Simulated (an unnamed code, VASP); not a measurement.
## Rh: VASP beside the unnamed code

The input INCAR:

```
SYSTEM = Rh
PREC     = Accurate       ! precision mode
ENCUT    = 400            ! plane-wave cutoff, eV
EDIFF    = 1E-6           ! SCF threshold, eV
ISMEAR   = 1              ! smearing method
SIGMA    = 0.1            ! smearing width, eV
LREAL    = .False.        ! projectors in reciprocal space
LASPH    = .True.         ! aspherical terms in the spheres
NELM     = 120            ! most SCF steps
ALGO     = Normal         ! electronic algorithm
ISIF     = 2              ! what is computed and relaxed
LWAVE    = .False.        ! write WAVECAR
LCHARG   = .True.         ! write CHGCAR
LDIPOL   = .True.       
IDIPOL   = 3            
DIPOL    = 0.5 0.5 0.500
GGA      = PS             ! functional
LELF     = .True.         ! ELF
LVHAR    = .True.       
LVACPOTAV= .True.       
NBANDS   = 62             ! bands
GGA_COMPAT= .False.      
NELMDL   = -8
```

The input KPOINTS:

```
Automatic mesh
0
Gamma
  14 14 1
  0 0 0
```

Contents of POSCAR:

```
Rh
1.0
    2.6725144170      0.0000000000      0.0000000000
    1.3362572090      2.3144653770      0.0000000000
    0.0000000000      0.0000000000     37.0925933040
Rh
7
Direct
    0.0000000000      0.0000000000      0.3235147217
    0.3333333333      0.3333333333      0.3823431478
    0.6666666667      0.6666666667      0.4411715739
    0.0000000000      0.0000000000      0.5000000000
    0.3333333333      0.3333333333      0.5588284261
    0.6666666667      0.6666666667      0.6176568522
    0.0000000000      0.0000000000      0.6764852783
```

Input for the unnamed code:

```yaml
crystal:
  lattice:
    - [2.672514417, 0.0, 0.0]
    - [1.336257209, 2.314465377, 0.0]
    - [0.0, 0.0, 37.092593304]
  atoms:
    - { symbol: Rh, position: [0.0, 0.0, 0.3235147217] }
    - { symbol: Rh, position: [0.3333333333, 0.3333333333, 0.3823431478] }
    - { symbol: Rh, position: [0.6666666667, 0.6666666667, 0.4411715739] }
    - { symbol: Rh, position: [0.0, 0.0, 0.5] }
    - { symbol: Rh, position: [0.3333333333, 0.3333333333, 0.5588284261] }
    - { symbol: Rh, position: [0.6666666667, 0.6666666667, 0.6176568522] }
    - { symbol: Rh, position: [0.0, 0.0, 0.6764852783] }
kpoints:
  mp_grid: { grid: [14, 14, 1] }
scf:
  occupations: { method: cold, width: 0.1 }
hamiltonian:
  xc: pbesol
  pseudopotentials: { kind: paw }
output:
  forces: true
  stress: false
  populations: false
efield:
  axis: 3
  dipole_correction: true
```

Alike in both runs: task single point; functional PBEsol; k mesh 14 × 14 × 1; no spin polarisation.

|  | VASP | unnamed code |
| --- | --- | --- |
| version | VASP 6.6.1 | unnamed code |
| potentials or method | VASP PAW PBE potentials, release 64 (Rh_pv) | plane-wave PAW, scalar-relativistic |
| plane-wave cutoff (eV) | 400 | 420 |
| occupations | methfessel-paxton of order 1, width 0.1 eV | cold, width 0.1 eV |
| valence electrons in the cell | 105 | 119 |

VASP gave:

| Property | Result |
| --- | --- |
| rms of the force components (eV/Å) | 0.148 |
| work function, face that differs most (eV) | 5.32 |

Q: Which values does the unnamed code return?

A: rms of the force components (eV/Å): 0.144; work function, face that differs most (eV): 5.32.

VASP's potentials were made for PBE, not for PBEsol. Atom by atom the forces differ by 0.005 eV/Å (rms over components). VASP's potentials hold 105 valence electrons a cell and the unnamed code's 119, so a difference there can come from the potentials and not from the codes.

Run times:

- unnamed code: 14 s of wall time on 2 threads of an Intel Xeon at 2.6 GHz (Ice Lake), started by `dft run input.yaml --threads 2 --pin off --max-ram 4096MiB --backend cpu --events-out ev --progress --plain --runs-dir out`.

Each time is that of a single run on a shared host, so it is rough. A run may also have computed things that aren't shown. The unnamed code was a development build. These times show the scale of the cost.
